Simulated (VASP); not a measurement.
A run of VASP 6.6.1:

File INCAR:

```
SYSTEM = SiO2
PREC = Accurate
ENCUT = 600
EDIFF = 1E-6
ISMEAR = 0
SIGMA = 0.02
LREAL = .False.
LASPH = .True.
NELM = 120
ALGO = Normal
ISIF = 2
LWAVE = .False.
LCHARG = .True.
GGA = CA
LELF = .True.
LVHAR = .True.
NBANDS = 44
GGA_COMPAT = .False.
```

The input KPOINTS:

```
regular mesh
0
Gamma
  4 6 6
  0 0 0
```

The input POSCAR:

```
SiO2
1.0
    8.0879259815      0.0000000000      0.0000000000
    0.0000000000      4.3115598975      2.3973066084
    0.0000000000     -4.3798134876      2.5158656944
Si O
4 8
Direct
    0.9380917859      0.6684638025      0.3399497903
    0.4377642027      0.3402512142      0.6694665264
    0.5619082141      0.6684638025      0.3399497903
    0.0622357973      0.3402512142      0.6694665264
    0.0102392774      0.6177648499      0.6080989604
    0.5555037556      0.0409863795      0.4644447760
    0.2500000000      0.2322429498      0.5653749384
    0.4535276156      0.4684879111      0.0321526338
    0.7500000000      0.5498537261      0.2604046777
    0.0464723844      0.4684879111      0.0321526338
    0.4897607226      0.6177648499      0.6080989604
    0.9444962444      0.0409863795      0.4644447760
```

Potentials or basis: VASP PAW LDA potentials, release 64 (Si, O).

Launch:

```console
$ cat potpaw_LDA.64/Si/POTCAR potpaw_LDA.64/O/POTCAR > POTCAR
$ mpirun -np 1 vasp_std > vasp.out
```

Hardware: 1 thread of Intel(R) Xeon(R) Platinum 8259CL CPU @ 2.50GHz (Skylake/Cascade Lake), on a shared host.

Task: How long does it take, and how much memory?

Result: Run time: 7.9 min on 1 thread of Intel(R) Xeon(R) Platinum 8259CL CPU @ 2.50GHz (Skylake/Cascade Lake), with other jobs on the host, peak memory 0.51 GiB. Counts: scf iterations 15, k points 60.
